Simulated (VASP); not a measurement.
# BiPb3C (Pm-3m) in VASP: single point with PBE

Aim: the single point of BiPb3C with PBE.

All numbers are computed with VASP 6.6.1; they aren't measurements. Logs are shortened: lines on timing, memory, paths and dates and some standing lists are left out, and cuts for length are marked.

## (1) The cell of the first run

Symmetry: Pm-3m, No. 221, cubic system. The conventional cell has a = 5.147 Å, b = 5.147 Å, c = 5.147 Å, α = 90.00°, β = 90.00°, γ = 90.00°. Within 4.8 Å of Bi (site symmetry m-3m) lie 12 Pb at 3.64 Å and 8 C at 4.46 Å. Pb (site symmetry 4/mmm) has 2 C at 2.57 Å within 3.4 Å. C (site symmetry m-3m) has 6 Pb at 2.57 Å within 3.4 Å.

## (2) Single point, PBE

INCAR

```
SYSTEM = BiPb3C
  PREC = Accurate
  ENCUT = 600
  EDIFF = 1E-6
  ISMEAR = 0
  SIGMA = 0.1
  LREAL = .False.
  LASPH = .True.
  NELM = 120
  ALGO = Normal
  ISIF = 2
  LWAVE = .False.
  LCHARG = .False.
  GGA = PE
  NBANDS = 38
  GGA_COMPAT = .False.
```

KPOINTS

```
Automatic mesh
0
Gamma
  8 8 8
  0 0 0
```

POSCAR

```
BiPb3C
1.0
    5.1474908880      0.0000000000      0.0000000000
    0.0000000000      5.1474908880      0.0000000000
    0.0000000000      0.0000000000      5.1474908880
Bi Pb C
1 3 1
Direct
    0.0000000000      0.0000000000      0.0000000000
    0.5000000000      0.0000000000      0.5000000000
    0.0000000000      0.5000000000      0.5000000000
    0.5000000000      0.5000000000      0.0000000000
    0.5000000000      0.5000000000      0.5000000000
```

Potentials or basis: VASP PAW PBE potentials, release 64 (Bi_d, Pb_d, C).

The run is started by

```
> cat potpaw_PBE.64/Bi_d/POTCAR potpaw_PBE.64/Pb_d/POTCAR potpaw_PBE.64/C/POTCAR > POTCAR
> mpirun -np 1 vasp_std > vasp.out
```

OUTCAR:

```text
SYSTEM = BiPb3C
   PREC = Accurate
   ENCUT = 600
   EDIFF = 1E-6
   ISMEAR = 0
   LREAL = .False.
   LASPH = .True.
   NELM = 120
   ISIF = 2
   GGA = PE

 ion  position               nearest neighbor table
   1  0.000  0.000  0.000-   2 3.64   3 3.64   4 3.64   2 3.64   3 3.64   3 3.64   4 3.64   3 3.64
                             2 3.64   4 3.64   2 3.64   4 3.64
   2  0.500  0.000  0.500-   5 2.57   5 2.57   4 3.64   1 3.64   1 3.64   4 3.64   3 3.64   4 3.64
                             3 3.64   4 3.64   1 3.64   3 3.64   1 3.64   3 3.64
   3  0.000  0.500  0.500-   5 2.57   5 2.57   4 3.64   1 3.64   1 3.64   4 3.64   1 3.64   2 3.64
                             1 3.64   2 3.64   4 3.64   2 3.64   4 3.64   2 3.64
   4  0.500  0.500  0.000-   5 2.57   5 2.57   3 3.64   1 3.64   2 3.64   3 3.64   2 3.64   1 3.64
                             2 3.64   2 3.64   1 3.64   3 3.64   3 3.64   1 3.64
   5  0.500  0.500  0.500-   2 2.57   3 2.57   4 2.57   4 2.57   2 2.57   3 2.57

  LATTYP: Found a simple cubic cell.
 ALAT       =     5.1474908880

  Lattice vectors:

 A1 = (   5.1474908880,   0.0000000000,   0.0000000000)
 A2 = (   0.0000000000,   5.1474908880,   0.0000000000)
 A3 = (   0.0000000000,   0.0000000000,   5.1474908880)

Analysis of symmetry for initial positions (statically):
=====================================================================
 Subroutine PRICEL returns:
 Original cell was already a primitive cell.

 Routine SETGRP: Setting up the symmetry group for a
 simple cubic supercell.

 Subroutine GETGRP returns: Found 48 space group operations
 (whereof 48 operations were pure point group operations)
 out of a pool of 48 trial point group operations.

The static configuration has the point symmetry O_h .

Analysis of symmetry for dynamics (positions and initial velocities):
=====================================================================
 Subroutine PRICEL returns:
 Original cell was already a primitive cell.

 Routine SETGRP: Setting up the symmetry group for a
 simple cubic supercell.

 Subroutine GETGRP returns: Found 48 space group operations
 (whereof 48 operations were pure point group operations)
 out of a pool of 48 trial point group operations.

The dynamic configuration has the point symmetry O_h .

 Subroutine INISYM returns: Found 48 space group operations
 (whereof 48 operations are pure point group operations),
[... 101 lines left out ...]
   NELM   =    120;   NELMIN=  2; NELMDL= -5     # of ELM steps
   EDIFF  = 0.1E-05   stopping-criterion for ELM
   LREAL  =      F    real-space projection
   EDIFFG = 0.1E-04   stopping-criterion for IOM
   NSW    =      0    number of steps for IOM
   IBRION =     -1    ionic relax: 0-MD 1-quasi-New 2-CG
   NFREE  =      0    steps in history (QN), initial steepest desc. (CG)
   ISIF   =      2    stress and relaxation
   ISYM   =      2    0-nonsym 1-usesym 2-fastsym
   POTIM  = 0.5000    time-step for ionic-motion
   TEBEG  =    0.0;   TEEND  =   0.0 temperature during run
   PSTRESS=    0.0 pullay stress
   NELECT =      61.0000    total number of electrons
   NUPDOWN=      -1.0000    fix difference up-down
   EMIN   =  10.00;   EMAX   =-10.00  energy-range for DOS
   EFERMI =   0.00;   METHOD = LEGACY
   ISMEAR =     0;   SIGMA  =   0.10  broadening in eV -4-tet -1-fermi 0-gaus
   EFERMI_NEDOS =   21; number of points for ismear=-14 and -15
   IALGO  =     38    algorithm
   IMIX   =      4    mixing-type and parameters
     AMIX     =   0.40;   BMIX     =  1.00
     AMIX_MAG =   1.60;   BMIX_MAG =  1.00
  volume/ion in A,a.u.               =      27.28       184.08
  Fermi-wavevector in a.u.,A,eV,Ry     =   1.251956  2.365854 21.325700  1.567395
  Thomas-Fermi vector in A             =   2.385879
   LORBIT       =      0    0 simple, 1 ext, 2 COOP (PROOUT), +10 PAW based schemes
   GGA     = PE    functional components
   LHFCALC =     F    Hartree Fock is set to
   AEXX    =    0.0000 exact exchange contribution
   IVDW    =     0    specifies the selected vdW correction
   LEPSILON=     F    determine dielectric tensor
   LRPA    =     F    only Hartree local field effects (RPA)
 non-spin polarized calculation
 Gauss-broadening in eV      SIGMA  =   0.10
  energy-cutoff  :      600.00
  volume of cell :      136.39
 maximum number of plane-waves:      4632
 NGX is ok and might be reduce to    42

 number of electron      60.9999975 magnetization

 Free energy of the ion-electron system (eV)
  ---------------------------------------------------
  ext. energy  EPLUGINS =         0.00000000
  ---------------------------------------------------
  free energy    TOTEN  =       -19.89095523 eV

  energy without entropy =      -19.87086440  energy(sigma->0) =      -19.88090981

 E-fermi :   6.6859     XC(G=0): -10.0535

 val. band max:        6.6599882118   @ k =   0.5000   0.3750   0.1250
 cond. band min:       6.7090705846   @ k =   0.3750   0.3750   0.0000
 fundamental gap:      0.0490823728
 Fermi energy:         6.6858759107

 k-point     1 :       0.0000    0.0000    0.0000
  band No.  band energies     occupation
      1     -15.7534      2.00000
      2     -15.7534      2.00000
      3     -15.7534      2.00000
      4     -15.7512      2.00000
      5     -15.7512      2.00000
      6     -10.5142      2.00000
[... 973 lines left out ...]
     37      10.9088      0.00000
     38      11.4632      0.00000

 [... further k-points ...]

------------------------ aborting loop because EDIFF is reached ----------------------------------------

  FORCE on cell =-STRESS in cart. coord.  units (eV):
  Direction    XX          YY          ZZ          XY          YZ          ZX
  --------------------------------------------------------------------------------------
  -------------------------------------------------------------------------------------
  Total        0.0183087      0.0183087      0.0183087      0.0000000      0.0000000      0.0000000
  in kB        0.2150704      0.2150704      0.2150704      0.0000000      0.0000000      0.0000000
  external PRESSURE =       0.2150704 kB  Pullay stress =       0.0000000 kB

 VOLUME and BASIS-vectors are now :
 -----------------------------------------------------------------------------
  energy-cutoff  :      600.00
  volume of cell :      136.39
      direct lattice vectors                 reciprocal lattice vectors
     5.147490888  0.000000000  0.000000000     0.194269407  0.000000000  0.000000000
     0.000000000  5.147490888  0.000000000     0.000000000  0.194269407  0.000000000
     0.000000000  0.000000000  5.147490888     0.000000000  0.000000000  0.194269407

 POSITION                                       TOTAL-FORCE (eV/Angst)
 -----------------------------------------------------------------------------------
      0.00000      0.00000      0.00000         0.000000      0.000000      0.000000
      2.57375      0.00000      2.57375         0.000000      0.000000      0.000000
      0.00000      2.57375      2.57375         0.000000      0.000000      0.000000
      2.57375      2.57375      0.00000         0.000000      0.000000      0.000000
      2.57375      2.57375      2.57375         0.000000      0.000000      0.000000
 -----------------------------------------------------------------------------------
    total drift:                                0.000000     -0.000000     -0.000000

  FREE ENERGIE OF THE ION-ELECTRON SYSTEM (eV)
  ---------------------------------------------------
  free  energy   TOTEN  =       -19.8909552310 eV

  energy  without entropy=      -19.8708643987  energy(sigma->0) =      -19.88090981
```

OSZICAR:

```text
N       E                     dE             d eps       ncg     rms          rms(c)
DAV:   1     0.767610830783E+03    0.76761E+03   -0.31985E+04  2660   0.209E+03
DAV:   2     0.684595726745E+02   -0.69915E+03   -0.68553E+03  2666   0.556E+02
DAV:   3    -0.166399187875E+02   -0.85099E+02   -0.82296E+02  3246   0.223E+02
DAV:   4    -0.221992857714E+02   -0.55594E+01   -0.54265E+01  3328   0.545E+01
DAV:   5    -0.224074413578E+02   -0.20816E+00   -0.20774E+00  4038   0.110E+01    0.910E+00
DAV:   6    -0.219346793424E+02    0.47276E+00   -0.51049E+01  3548   0.201E+01    0.681E+00
DAV:   7    -0.199672357255E+02    0.19674E+01   -0.35296E+00  3188   0.731E+00    0.306E+00
DAV:   8    -0.199003240151E+02    0.66912E-01   -0.14036E+00  3742   0.328E+00    0.109E+00
DAV:   9    -0.198908076551E+02    0.95164E-02   -0.15211E-01  3710   0.170E+00    0.229E-01
DAV:  10    -0.198909220351E+02   -0.11438E-03   -0.99635E-03  3218   0.639E-01    0.165E-01
DAV:  11    -0.198919467403E+02   -0.10247E-02   -0.68019E-03  3464   0.326E-01    0.188E-01
DAV:  12    -0.198909544570E+02    0.99228E-03   -0.46031E-03  3872   0.196E-01    0.275E-02
DAV:  13    -0.198909757911E+02   -0.21334E-04   -0.49502E-04  3396   0.979E-02    0.292E-02
DAV:  14    -0.198909616596E+02    0.14131E-04   -0.21804E-04  3062   0.490E-02    0.150E-02
DAV:  15    -0.198909557831E+02    0.58765E-05   -0.31789E-05  2806   0.229E-02    0.528E-03
DAV:  16    -0.198909552310E+02    0.55215E-06   -0.81579E-06  2798   0.990E-03
   1 F= -.19890955E+02 E0= -.19880910E+02  d E =-.200908E-01
```

stdout:

```text
POSCAR found type information on POSCAR BiPbC
 POSCAR found :  3 types and       5 ions
 scaLAPACK will be used
 LDA part: xc-table for (Slater+PW92), standard interpolation
 POSCAR, INCAR and KPOINTS ok, starting setup
 FFT: planning ... GRIDC
 FFT: planning ... GRID_SOFT
 FFT: planning ... GRID
 WAVECAR not read
 entering main loop
```

It took 3.2 min on 1 thread of Intel Xeon (Emerald Rapids), shared host; peak memory 0.38 GiB.

Results:

```
Free energy            : -19.8910 eV
Pressure               : 0.0 GPa
Band gap on the k mesh : zero (an odd number of electrons rules out a gap without spin polarisation)
```

Caveat: spin-orbit coupling is left out, which moves the levels of the heavy elements.

The gap in the log of VASP goes by the Fermi energy; the results here count the filled bands.